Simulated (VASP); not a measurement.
# GaN in VASP: single point with PBE+D4

Aim: the single point of GaN with PBE+D4.

All numbers are computed with VASP 6.6.1; they aren't measurements. Logs are shortened: lines on timing, memory, paths and dates and some standing lists are left out, and cuts for length are marked.

### Step 1. The cell of the first run

The cell holds a slab with vacuum, 2 atoms: a = 3.259 Å, b = 3.259 Å, c = 21.320 Å, α = 90.00°, β = 90.00°, γ = 120.00°.

### Step 2. Single point, PBE+D4

INCAR

```
SYSTEM = GaN
PREC = Accurate
ENCUT = 520
EDIFF = 1E-6
ISMEAR = 0
SIGMA = 0.04
LREAL = .FALSE.
LASPH = .TRUE.
NELM = 120
ALGO = Normal
ISIF = 2
LWAVE = .FALSE.
LCHARG = .FALSE.
LDIPOL = .TRUE.
IDIPOL = 3
DIPOL = 0.5 0.5 0.641
GGA = PE
IVDW = 13
NBANDS = 16
GGA_COMPAT = .FALSE.
NELMDL = -8
```

KPOINTS

```
regular mesh
0
G
  12 12 1
  0 0 0
```

POSCAR

```
GaN
1.0
    3.2593039841      0.0000000000      0.0000000000
   -1.6296519921      2.8226400489      0.0000000000
    0.0000000000      0.0000000000     21.3200000000
Ga N
1 1
Direct
    0.3333333333      0.6666666667      0.6400378144
    0.0000000000      0.0000000000      0.6422699580
```

Potentials or basis: VASP PAW PBE potentials, release 64 (Ga_d, N).

Started as:

```bash
$ cat potpaw_PBE.64/Ga_d/POTCAR potpaw_PBE.64/N/POTCAR > POTCAR
$ mpirun -np 1 vasp_std > vasp.out
```

OUTCAR:

```text
SYSTEM = GaN
   PREC = Accurate
   ENCUT = 520
   EDIFF = 1E-6
   ISMEAR = 0
   LREAL = .FALSE.
   LASPH = .TRUE.
   NELM = 120
   ISIF = 2
   GGA = PE
   IVDW = 13
   NELMDL = -8

 ion  position               nearest neighbor table
   1  0.333  0.667  0.640-   2 1.88   2 1.88   2 1.88
   2  0.000  0.000  0.642-   1 1.88   1 1.88   1 1.88

  LATTYP: Found a hexagonal cell.
 ALAT       =     3.2593039841
 C/A-ratio  =     6.5412738744

  Lattice vectors:

 A1 = (   3.2593039841,   0.0000000000,   0.0000000000)
 A2 = (  -1.6296519921,   2.8226400489,   0.0000000000)
 A3 = (   0.0000000000,   0.0000000000,  21.3200000000)

Analysis of symmetry for initial positions (statically):
=====================================================================
 Subroutine PRICEL returns:
 Original cell was already a primitive cell.

 Routine SETGRP: Setting up the symmetry group for a
 hexagonal supercell.

 Subroutine GETGRP returns: Found  6 space group operations
 (whereof  6 operations were pure point group operations)
 out of a pool of 24 trial point group operations.

The static configuration has the point symmetry C_3v.

Analysis of symmetry for dynamics (positions and initial velocities):
=====================================================================
 Subroutine PRICEL returns:
 Original cell was already a primitive cell.

 Routine SETGRP: Setting up the symmetry group for a
 hexagonal supercell.

 Subroutine GETGRP returns: Found  6 space group operations
 (whereof  6 operations were pure point group operations)
 out of a pool of 24 trial point group operations.

The dynamic configuration has the point symmetry C_3v.

 Subroutine INISYM returns: Found  6 space group operations
 (whereof  6 operations are pure point group operations),
 and found     1 'primitive' translations

----------------------------------------------------------------------------------------

                                     Primitive cell

  volume of cell :     196.1406

  direct lattice vectors                    reciprocal lattice vectors
     3.259303984  0.000000000  0.000000000     0.306813972  0.177139129  0.000000000
    -1.629651992  2.822640049  0.000000000     0.000000000  0.354278258  0.000000000
     0.000000000  0.000000000 21.320000000     0.000000000  0.000000000  0.046904315

  length of vectors
     3.259303984  3.259303984 21.320000000     0.354278258  0.354278258  0.046904315

  position of ions in fractional coordinates (direct lattice)
     0.333333333  0.666666667  0.640037814
     0.000000000  0.000000000  0.642269958

  ion indices of the primitive-cell ions
   primitive index   ion index
                 1           1
                 2           2

----------------------------------------------------------------------------------------

 KPOINTS: regular mesh

Automatic generation of k-mesh.
 Grid dimensions read from file:
 generate k-points for:   12   12    1

 Generating k-lattice:

  Cartesian coordinates                     Fractional coordinates (reciprocal lattice)
     0.025567831  0.014761594  0.000000000     0.083333333  0.000000000  0.000000000
     0.000000000  0.029523188  0.000000000     0.000000000  0.083333333  0.000000000
     0.000000000  0.000000000  0.046904315     0.000000000  0.000000000  1.000000000

  Length of vectors
     0.029523188  0.029523188  0.046904315

  Shift w.r.t. Gamma in fractional coordinates (k-lattice)
     0.000000000  0.000000000  0.000000000

 Subroutine IBZKPT returns following result:
 ===========================================

 Found     19 irreducible k-points:

 Following reciprocal coordinates:
            Coordinates               Weight
  0.000000  0.000000  0.000000      1.000000
  0.083333  0.000000  0.000000      6.000000
  0.166667  0.000000  0.000000      6.000000
  0.250000  0.000000  0.000000      6.000000
  0.333333  0.000000  0.000000      6.000000
  0.416667  0.000000  0.000000      6.000000
[... 11 lines left out ...]
  0.333333  0.250000  0.000000     12.000000
  0.333333  0.333333  0.000000      2.000000
   k-points           NKPTS =     19   k-points in BZ     NKDIM =     19   number of bands    NBANDS=     16
   number of dos      NEDOS =    301   number of ions     NIONS =      2
   total plane-waves  NPLWV =  92160
   dimension x,y,z NGX =    24 NGY =   24 NGZ =  160
   dimension x,y,z NGXF=    48 NGYF=   48 NGZF=  320
   ions per type =               1   1
   NGX,Y,Z   is equivalent  to a cutoff of  12.24, 12.24, 12.48 a.u.
   NGXF,Y,Z  is equivalent  to a cutoff of  24.48, 24.48, 24.95 a.u.
 SYSTEM =  GaN
   PREC   = accura    normal or accurate (medium, high low for compatibility)
   ISTART =      0    job   : 0-new  1-cont  2-samecut
   ICHARG =      2    charge: 1-file 2-atom 10-const
   ISPIN  =      1    spin polarized calculation?
   LNONCOLLINEAR =      F non collinear calculations
   LSORBIT =      F    spin-orbit coupling
   LASPH  =      T    aspherical Exc in radial PAW
   ENCUT  =  520.0 eV  38.22 Ry    6.18 a.u.   6.06  6.06 39.64*2*pi/ulx,y,z
   NELM   =    120;   NELMIN=  2; NELMDL= -8     # of ELM steps
   EDIFF  = 0.1E-05   stopping-criterion for ELM
   LREAL  =      F    real-space projection
   EDIFFG = 0.1E-04   stopping-criterion for IOM
   NSW    =      0    number of steps for IOM
   IBRION =     -1    ionic relax: 0-MD 1-quasi-New 2-CG
   NFREE  =      0    steps in history (QN), initial steepest desc. (CG)
   ISIF   =      2    stress and relaxation
   ISYM   =      2    0-nonsym 1-usesym 2-fastsym
   POTIM  = 0.5000    time-step for ionic-motion
   TEBEG  =    0.0;   TEEND  =   0.0 temperature during run
   PSTRESS=    0.0 pullay stress
   NELECT =      18.0000    total number of electrons
   NUPDOWN=      -1.0000    fix difference up-down
   EMIN   =  10.00;   EMAX   =-10.00  energy-range for DOS
   EFERMI =   0.00;   METHOD = LEGACY
   ISMEAR =     0;   SIGMA  =   0.04  broadening in eV -4-tet -1-fermi 0-gaus
   EFERMI_NEDOS =   21; number of points for ismear=-14 and -15
   IALGO  =     38    algorithm
   IMIX   =      4    mixing-type and parameters
     AMIX     =   0.40;   BMIX     =  1.00
     AMIX_MAG =   1.60;   BMIX_MAG =  1.00
  volume/ion in A,a.u.               =      98.07       661.81
  Fermi-wavevector in a.u.,A,eV,Ry     =   0.738431  1.395432  7.418986  0.545280
  Thomas-Fermi vector in A             =   1.832352
   LORBIT       =      0    0 simple, 1 ext, 2 COOP (PROOUT), +10 PAW based schemes
   GGA     = PE    functional components
   LHFCALC =     F    Hartree Fock is set to
   AEXX    =    0.0000 exact exchange contribution
   IVDW    =    13    specifies the selected vdW correction
   LEPSILON=     F    determine dielectric tensor
   LRPA    =     F    only Hartree local field effects (RPA)
 non-spin polarized calculation
 Gauss-broadening in eV      SIGMA  =   0.04
  energy-cutoff  :      520.00
  volume of cell :      196.14
 maximum number of plane-waves:      5358
   NGX = 13   NGY = 13   NGZ = 79

 number of electron      18.0000002 magnetization

 dipolmoment           0.000000      0.000000      0.013696 electrons x Angstroem

 Free energy of the ion-electron system (eV)
  ---------------------------------------------------
  ext. energy  EPLUGINS =         0.00000000
  ---------------------------------------------------
  free energy    TOTEN  =       -11.42729737 eV

  energy without entropy =      -11.42729737  energy(sigma->0) =      -11.42729737

 E-fermi :  -3.9081     XC(G=0):  -2.0502

 val. band max:       -4.1112237775   @ k =   0.3333   0.3333   0.0000
 cond. band min:      -2.2284292970   @ k =   0.0000   0.0000   0.0000
 fundamental gap:      1.8827944806
 Fermi energy:        -3.9081434712

 k-point     1 :       0.0000    0.0000    0.0000
  band No.  band energies     occupation
      1     -19.2090      2.00000
      2     -17.5324      2.00000
      3     -17.5324      2.00000
      4     -17.3499      2.00000
      5     -17.3499      2.00000
      6     -16.6466      2.00000
[... 8 lines left out ...]
     15       2.8896      0.00000
     16       3.2610      0.00000

 k-point     2 :       0.0833    0.0000    0.0000
  band No.  band energies     occupation
      1     -19.1623      2.00000
      2     -17.5378      2.00000
      3     -17.5155      2.00000
      4     -17.3570      2.00000
      5     -17.3509      2.00000
      6     -16.6062      2.00000
[... 8 lines left out ...]
     15       3.0343      0.00000
     16       3.3239      0.00000

 k-point     3 :       0.1667    0.0000    0.0000
  band No.  band energies     occupation
      1     -19.0394      2.00000
      2     -17.5468      2.00000
      3     -17.4689      2.00000
      4     -17.3763      2.00000
      5     -17.3535      2.00000
      6     -16.4806      2.00000
[... 8 lines left out ...]
     15       3.4366      0.00000
     16       3.5159      0.00000

 k-point     4 :       0.2500    0.0000    0.0000
  band No.  band energies     occupation
      1     -18.8872      2.00000
      2     -17.5455      2.00000
      3     -17.4046      2.00000
      4     -17.4020      2.00000
      5     -17.3561      2.00000
      6     -16.2589      2.00000
[... 8 lines left out ...]
     15       3.8512      0.00000
     16       3.9559      0.00000
[... 229 lines left out ...]
 k-point    17 :       0.2500    0.2500    0.0000
  band No.  band energies     occupation
      1     -18.6362      2.00000
      2     -17.5489      2.00000
      3     -17.4362      2.00000
      4     -17.3833      2.00000
      5     -17.2845      2.00000
      6     -15.4697      2.00000
[... 8 lines left out ...]
     15       5.2601      0.00000
     16       5.5214      0.00000

 k-point    18 :       0.3333    0.2500    0.0000
  band No.  band energies     occupation
      1     -18.5977      2.00000
      2     -17.5457      2.00000
      3     -17.4393      2.00000
      4     -17.3903      2.00000
      5     -17.2732      2.00000
      6     -15.2442      2.00000
[... 8 lines left out ...]
     15       6.2045      0.00000
     16       6.2573      0.00000

 k-point    19 :       0.3333    0.3333    0.0000
  band No.  band energies     occupation
      1     -18.5806      2.00000
      2     -17.5498      2.00000
      3     -17.4371      2.00000
      4     -17.3963      2.00000
      5     -17.2725      2.00000
      6     -15.1530      2.00000
[... 8 lines left out ...]
     15       6.8802      0.00000
     16       7.1207      0.00000

------------------------ aborting loop because EDIFF is reached ----------------------------------------

 vacuum level on the upper side and lower side of the slab       (xc-potential included)        -0.032        -0.296

  DFT-D4 for vdW energy calculation

  Edisp (eV):   -0.30499

  FORCE on cell =-STRESS in cart. coord.  units (eV):
  Direction    XX          YY          ZZ          XY          YZ          ZX
  --------------------------------------------------------------------------------------
  -------------------------------------------------------------------------------------
  Total      -1.91659    -1.91659    -0.02185     0.00000     0.00000    -0.00000
  in kB     -15.65572   -15.65572    -0.17850     0.00000     0.00000    -0.00000
  external pressure =      -10.50 kB  Pullay stress =        0.00 kB

 VOLUME and BASIS-vectors are now :
 -----------------------------------------------------------------------------
  energy-cutoff  :      520.00
  volume of cell :      196.14
      direct lattice vectors                 reciprocal lattice vectors
     3.259303984  0.000000000  0.000000000     0.306813972  0.177139129  0.000000000
    -1.629651992  2.822640049  0.000000000     0.000000000  0.354278258  0.000000000
     0.000000000  0.000000000 21.320000000     0.000000000  0.000000000  0.046904315

 POSITION                                       TOTAL-FORCE (eV/Angst)
 -----------------------------------------------------------------------------------
     -0.00000      1.88176     13.64561        -0.000000      0.000000      0.181604
      0.00000      0.00000     13.69320         0.000000      0.000000     -0.181604
 -----------------------------------------------------------------------------------
    total drift:                               -0.000003      0.000003      0.000947

  FREE ENERGIE OF THE ION-ELECTRON SYSTEM (eV)
  ---------------------------------------------------
  free  energy   TOTEN  =       -11.7322920847 eV

  energy  without entropy=      -11.7322920847  energy(sigma->0) =      -11.73229208

 vacuum level on the upper side and lower side of the slab         1.198         0.930
```

Run time: 4.3 min. Hardware: 1 thread of AMD EPYC 7R43 (Zen 3), shared host; peak memory 0.26 GiB.

Results:

```yaml
Free_energy: -11.7323 eV
Largest_force: 0.182 eV/Å
Band_gap_on_the_k_mesh: 1.88 eV (least direct gap 2.29 eV)
Dispersion_energy_per_atom: -0.152 eV
```

Forces in eV/Å, atoms in the order of the input:
```
Ga   0.000  0.000  0.182
N    0.000  0.000 -0.182
```

Levels at points of the mesh, in eV from the valence-band top:
```tsv
k point	band 7	band 8	band 9	band 10	band 11	band 12
(0.00, 0.00, 0.00)	-2.44	-0.41	-0.41	1.88	4.73	5.12
(0.50, 0.00, 0.00)	-5.99	-2.07	-0.32	4.60	4.96	8.09
```
